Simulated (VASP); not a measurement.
# Mg (P6_3/mmc) in VASP: a series of runs

Mg is run at these levels: PBEsol; tasks: single point.

All numbers are computed with VASP 6.6.1; they aren't measurements. Logs are shortened: lines on timing, memory, paths and dates and some standing lists are left out, and cuts for length are marked.

## (1) The cell of the first run

The structure is hexagonal, space group P6_3/mmc (No. 194). Conventional cell: a = 2.686 Å, b = 2.686 Å, c = 4.324 Å, α = 90.00°, β = 90.00°, γ = 120.00°. Within 3.5 Å of Mg (site symmetry -6m2) lie 12 Mg at 2.66 to 2.69 Å.

## (2) Single point, PBEsol

Contents of INCAR:

```
SYSTEM = Mg
PREC = Accurate
ENCUT = 600
EDIFF = 1E-6
ISMEAR = -1
SIGMA = 0.1
LREAL = .FALSE.
LASPH = .TRUE.
NELM = 120
ALGO = Normal
ISIF = 2
LWAVE = .FALSE.
LCHARG = .TRUE.
GGA = PS
LELF = .TRUE.
LVHAR = .TRUE.
NBANDS = 9
GGA_COMPAT = .FALSE.
```

Contents of KPOINTS:

```
Automatic mesh
0
G
  15 15 8
  0 0 0
```

Contents of POSCAR:

```
Mg
1.0
    2.6861345168      0.0000000000      0.0000000000
   -1.3430672584      2.3262607295      0.0000000000
    0.0000000000      0.0000000000      4.3239238150
Mg
2
Direct
    0.3333333333      0.6666666667      0.2500000000
    0.6666666667      0.3333333333      0.7500000000
```

Potentials or basis: VASP PAW PBE potentials, release 64 (Mg).

Started as:

```sh
$ cat potpaw_PBE.64/Mg/POTCAR > POTCAR
$ mpirun -np 1 vasp_std > vasp.out
```

OUTCAR:

```text
SYSTEM = Mg
   PREC = Accurate
   ENCUT = 600
   EDIFF = 1E-6
   ISMEAR = -1
   LREAL = .FALSE.
   LASPH = .TRUE.
   NELM = 120
   ISIF = 2
   GGA = PS

 ion  position               nearest neighbor table
   1  0.333  0.667  0.250-   2 2.66   2 2.66   2 2.66   2 2.66   2 2.66   2 2.66
   2  0.667  0.333  0.750-   1 2.66   1 2.66   1 2.66   1 2.66   1 2.66   1 2.66

  LATTYP: Found a hexagonal cell.
 ALAT       =     2.6861345168
 C/A-ratio  =     1.6097197620

  Lattice vectors:

 A1 = (   2.6861345168,   0.0000000000,   0.0000000000)
 A2 = (  -1.3430672584,   2.3262607295,   0.0000000000)
 A3 = (   0.0000000000,   0.0000000000,   4.3239238150)

Analysis of symmetry for initial positions (statically):
=====================================================================
 Subroutine PRICEL returns:
 Original cell was already a primitive cell.

 Routine SETGRP: Setting up the symmetry group for a
 hexagonal supercell.

 Subroutine GETGRP returns: Found 24 space group operations
 (whereof 12 operations were pure point group operations)
 out of a pool of 24 trial point group operations.

The static configuration has the point symmetry D_3d.
 The point group associated with its full space group is D_6h.

Analysis of symmetry for dynamics (positions and initial velocities):
=====================================================================
 Subroutine PRICEL returns:
 Original cell was already a primitive cell.

 Routine SETGRP: Setting up the symmetry group for a
 hexagonal supercell.

 Subroutine GETGRP returns: Found 24 space group operations
 (whereof 12 operations were pure point group operations)
 out of a pool of 24 trial point group operations.

The dynamic configuration has the point symmetry D_3d.
 The point group associated with its full space group is D_6h.

 Subroutine INISYM returns: Found 24 space group operations
 (whereof 12 operations are pure point group operations),
 and found     1 'primitive' translations

----------------------------------------------------------------------------------------

                                     Primitive cell

  volume of cell :      27.0187

  direct lattice vectors                    reciprocal lattice vectors
     2.686134517  0.000000000  0.000000000     0.372282175  0.214937214  0.000000000
    -1.343067258  2.326260729  0.000000000     0.000000000  0.429874428  0.000000000
     0.000000000  0.000000000  4.323923815     0.000000000  0.000000000  0.231271420

  length of vectors
     2.686134517  2.686134517  4.323923815     0.429874428  0.429874428  0.231271420

  position of ions in fractional coordinates (direct lattice)
[... 87 lines left out ...]
   POTIM  = 0.5000    time-step for ionic-motion
   TEBEG  =    0.0;   TEEND  =   0.0 temperature during run
   PSTRESS=    0.0 pullay stress
   NELECT =       4.0000    total number of electrons
   NUPDOWN=      -1.0000    fix difference up-down
   EMIN   =  10.00;   EMAX   =-10.00  energy-range for DOS
   EFERMI =   0.00;   METHOD = LEGACY
   ISMEAR =    -1;   SIGMA  =   0.10  broadening in eV -4-tet -1-fermi 0-gaus
   EFERMI_NEDOS =   21; number of points for ismear=-14 and -15
   IALGO  =     38    algorithm
   IMIX   =      4    mixing-type and parameters
     AMIX     =   0.40;   BMIX     =  1.00
     AMIX_MAG =   1.60;   BMIX_MAG =  1.00
  volume/ion in A,a.u.               =      13.51        91.17
  Fermi-wavevector in a.u.,A,eV,Ry     =   0.866044  1.636586 10.204815  0.750033
  Thomas-Fermi vector in A             =   1.984376
   LORBIT       =      0    0 simple, 1 ext, 2 COOP (PROOUT), +10 PAW based schemes
   GGA     = PS    functional components
   LHFCALC =     F    Hartree Fock is set to
   AEXX    =    0.0000 exact exchange contribution
   IVDW    =     0    specifies the selected vdW correction
   LEPSILON=     F    determine dielectric tensor
   LRPA    =     F    only Hartree local field effects (RPA)
 non-spin polarized calculation
  energy-cutoff  :      600.00
  volume of cell :       27.02
 maximum number of plane-waves:       924
 NGX is ok and might be reduce to    24

 number of electron       4.0000000 magnetization

 Free energy of the ion-electron system (eV)
  ---------------------------------------------------
  ext. energy  EPLUGINS =         0.00000000
  ---------------------------------------------------
  free energy    TOTEN  =        -1.53099219 eV

  energy without entropy =       -1.51481682  energy(sigma->0) =       -1.52290451

 E-fermi :   6.0476     XC(G=0): -10.3857

 val. band max:        6.0444056595   @ k =   0.4667   0.0667   0.3750
 cond. band min:       6.0706079901   @ k =   0.4000   0.1333   0.3750
 fundamental gap:      0.0262023306
 Fermi energy:         6.0476143262

 k-point     1 :       0.0000    0.0000    0.0000
  band No.  band energies     occupation
      1      -3.4744      2.00000
      2       3.5668      2.00000
      3       4.8968      1.99998
      4      20.2269      0.00000
      5      20.2269      0.00000
      6      21.3679      0.00000
      7      21.5809      0.00000
      8      21.5809      0.00000
      9      24.9848      0.00000
[... 265 lines left out ...]
 k-point    24 :       0.4000    0.2000    0.0000
  band No.  band energies     occupation
      1       3.5975      2.00000
      2       4.1423      2.00000
      3       8.2797      0.00000
      4       9.9562      0.00000
      5      10.4164      0.00000
      6      11.7954      0.00000
      7      15.0465      0.00000
      8      15.5204      0.00000
      9      19.1724      0.00000

 [... further k-points ...]

------------------------ aborting loop because EDIFF is reached ----------------------------------------

  FORCE on cell =-STRESS in cart. coord.  units (eV):
  Direction    XX          YY          ZZ          XY          YZ          ZX
  --------------------------------------------------------------------------------------
  -------------------------------------------------------------------------------------
  Total        8.8216306      8.8216306      8.8471040     -0.0000000      0.0000000     -0.0000000
  in kB      523.1127080    523.1127080    524.6232498     -0.0000000      0.0000000     -0.0000000
  external PRESSURE =     523.6162220 kB  Pullay stress =       0.0000000 kB

 VOLUME and BASIS-vectors are now :
 -----------------------------------------------------------------------------
  energy-cutoff  :      600.00
  volume of cell :       27.02
      direct lattice vectors                 reciprocal lattice vectors
     2.686134517  0.000000000  0.000000000     0.372282175  0.214937214  0.000000000
    -1.343067258  2.326260729  0.000000000     0.000000000  0.429874428  0.000000000
     0.000000000  0.000000000  4.323923815     0.000000000  0.000000000  0.231271420

 POSITION                                       TOTAL-FORCE (eV/Angst)
 -----------------------------------------------------------------------------------
     -0.00000      1.55084      1.08098        -0.000000      0.000000      0.000000
      1.34307      0.77542      3.24294         0.000000     -0.000000      0.000000
 -----------------------------------------------------------------------------------
    total drift:                                0.000000     -0.000000      0.000000

  FREE ENERGIE OF THE ION-ELECTRON SYSTEM (eV)
  ---------------------------------------------------
  free  energy   TOTEN  =        -1.5309921879 eV

  energy  without entropy=       -1.5148168247  energy(sigma->0) =       -1.52290451
```

Wall time 22 s (1 thread of Intel Xeon (Emerald Rapids), shared host); peak memory 0.18 GiB.

Results:

```
Free energy            : -1.5310 eV
Pressure               : 52.4 GPa
Band gap on the k mesh : zero (bands 2 and 3 overlap by 2.18 eV)
```

Stress tensor (GPa, compression positive):
```
52.31  0.00  0.00
 0.00 52.31  0.00
 0.00  0.00 52.46
```

Levels at points of the mesh, in eV from the Fermi level:
| k point | band 1 | band 2 | band 3 | band 4 | band 5 | band 6 |
| --- | --- | --- | --- | --- | --- | --- |
| (0.00, 0.00, 0.00) | -9.52 | -2.48 | -1.15 | 14.18 | 14.18 | 15.32 |
| (0.00, 0.00, 0.50) | -7.53 | -7.53 | 6.95 | 6.95 | 14.99 | 14.99 |

Caveat: the cell stands under pressure; the PAW data sets were made with another functional, which shifts forces and pressure a little.

## (3) Single point, PBEsol (10.13 Å³/atom)

This run uses another cell than the first one, of 10.13 Å³/atom.

Contents of INCAR:

```
SYSTEM = Mg
PREC = Accurate ; ENCUT = 600
EDIFF = 1E-6 ; ISMEAR = -1
SIGMA = 0.1 ; LREAL = .FALSE.
LASPH = .TRUE. ; NELM = 120
ALGO = Normal ; ISIF = 2
LWAVE = .FALSE. ; LCHARG = .TRUE.
GGA = PS ; LELF = .TRUE.
LVHAR = .TRUE. ; NBANDS = 9
GGA_COMPAT = .FALSE.
```

Contents of KPOINTS:

```
regular mesh
0
G
  15 15 8
  0 0 0
```

Contents of POSCAR:

```
Mg
1.0
    2.4368754663      0.0000000000      0.0000000000
   -1.2184377331      2.1103960597      0.0000000000
    0.0000000000      0.0000000000      3.9402895836
Mg
2
Direct
    0.3333333333      0.6666666667      0.2500000000
    0.6666666667      0.3333333333      0.7500000000
```

Potentials or basis: VASP PAW PBE potentials, release 64 (Mg).

Started as:

```sh
$ cat potpaw_PBE.64/Mg/POTCAR > POTCAR
$ mpirun -np 1 vasp_std > vasp.out
```

OUTCAR:

```text
SYSTEM = Mg
   PREC = Accurate
   ENCUT = 600
   EDIFF = 1E-6
   ISMEAR = -1
   LREAL = .FALSE.
   LASPH = .TRUE.
   NELM = 120
   ISIF = 2
   GGA = PS

 ion  position               nearest neighbor table
   1  0.333  0.667  0.250-   2 2.42   2 2.42   2 2.42   2 2.42   2 2.42   2 2.42   2 3.44   2 3.44
                             2 3.44   2 3.44   2 3.44   2 3.44
   2  0.667  0.333  0.750-   1 2.42   1 2.42   1 2.42   1 2.42   1 2.42   1 2.42   1 3.44   1 3.44
                             1 3.44   1 3.44   1 3.44   1 3.44

  LATTYP: Found a hexagonal cell.
 ALAT       =     2.4368754663
 C/A-ratio  =     1.6169433515

  Lattice vectors:

 A1 = (   2.4368754663,   0.0000000000,   0.0000000000)
 A2 = (  -1.2184377331,   2.1103960597,   0.0000000000)
 A3 = (   0.0000000000,   0.0000000000,   3.9402895836)

Analysis of symmetry for initial positions (statically):
=====================================================================
 Subroutine PRICEL returns:
 Original cell was already a primitive cell.

 Routine SETGRP: Setting up the symmetry group for a
 hexagonal supercell.

 Subroutine GETGRP returns: Found 24 space group operations
 (whereof 12 operations were pure point group operations)
[... 167 lines left out ...]

 val. band max:        8.6939423473   @ k =   0.4000   0.1333   0.3750
 cond. band min:       8.7087326375   @ k =   0.3333   0.1333   0.0000
 fundamental gap:      0.0147902901
 Fermi energy:         8.7026978094

 k-point     1 :       0.0000    0.0000    0.0000
  band No.  band energies     occupation
      1      -2.4385      2.00000
      2       5.8170      2.00000
      3       7.4710      1.99999
      4      25.0060      0.00000
      5      25.0060      0.00000
      6      26.1618      0.00000
      7      27.1665      0.00000
      8      27.1665      0.00000
      9      30.8632      0.00000
[... 265 lines left out ...]
 k-point    24 :       0.4000    0.2000    0.0000
  band No.  band energies     occupation
      1       5.8224      2.00000
      2       6.7103      2.00000
      3      11.1521      0.00000
      4      12.5681      0.00000
      5      13.9185      0.00000
      6      15.8084      0.00000
      7      18.9267      0.00000
      8      21.3049      0.00000
      9      25.4917      0.00000

 [... further k-points ...]
[... 5 lines left out ...]
  --------------------------------------------------------------------------------------
  -------------------------------------------------------------------------------------
  Total       18.0182784     18.0182784     18.0358122      0.0000000      0.0000000      0.0000000
  in kB     1424.6180173   1424.6180173   1426.0043267      0.0000000      0.0000000      0.0000000
  external PRESSURE =    1425.0801204 kB  Pullay stress =       0.0000000 kB

 VOLUME and BASIS-vectors are now :
 -----------------------------------------------------------------------------
  energy-cutoff  :      600.00
  volume of cell :       20.26
      direct lattice vectors                 reciprocal lattice vectors
     2.436875466  0.000000000  0.000000000     0.410361553  0.236922353  0.000000000
    -1.218437733  2.110396060  0.000000000     0.000000000  0.473844706  0.000000000
     0.000000000  0.000000000  3.940289584     0.000000000  0.000000000  0.253788454

 POSITION                                       TOTAL-FORCE (eV/Angst)
 -----------------------------------------------------------------------------------
     -0.00000      1.40693      0.98507        -0.000000      0.000000      0.000000
      1.21844      0.70347      2.95522         0.000000     -0.000000      0.000000
 -----------------------------------------------------------------------------------
    total drift:                               -0.000000      0.000000     -0.000000

  FREE ENERGIE OF THE ION-ELECTRON SYSTEM (eV)
  ---------------------------------------------------
  free  energy   TOTEN  =         2.2388898726 eV

  energy  without entropy=        2.2539472553  energy(sigma->0) =        2.24641856
```

stdout:

```text
POSCAR found type information on POSCAR Mg
 POSCAR found :  1 types and       2 ions
 scaLAPACK will be used
 -----------------------------------------------------------------------------
|                                                                             |
|                                                                             |
|     You enforced a specific xc type in the INCAR file but a different       |
|     I HOPE YOU KNOW WHAT YOU ARE DOING!                                     |
|                                                                             |
 -----------------------------------------------------------------------------

 LDA part: xc-table for (Slater+PW92), standard interpolation
 POSCAR, INCAR and KPOINTS ok, starting setup
 FFT: planning ... GRIDC
 FFT: planning ... GRID_SOFT
 FFT: planning ... GRID
 WAVECAR not read
 entering main loop
```

It took 24 s on 1 thread of Intel Xeon (Emerald Rapids), shared host; peak memory 0.16 GiB.

Results:

```
Free energy            : 2.2389 eV
Pressure               : 142.5 GPa
Band gap on the k mesh : zero (bands 2 and 3 overlap by 2.43 eV)
```

Stress tensor (GPa, compression positive):
```
142.46   0.00   0.00
  0.00 142.46   0.00
  0.00   0.00 142.60
```

Caveat: the cell stands under pressure; the PAW data sets were made with another functional, which shifts forces and pressure a little.

The gap in the log of VASP goes by the Fermi energy; the results here count the filled bands.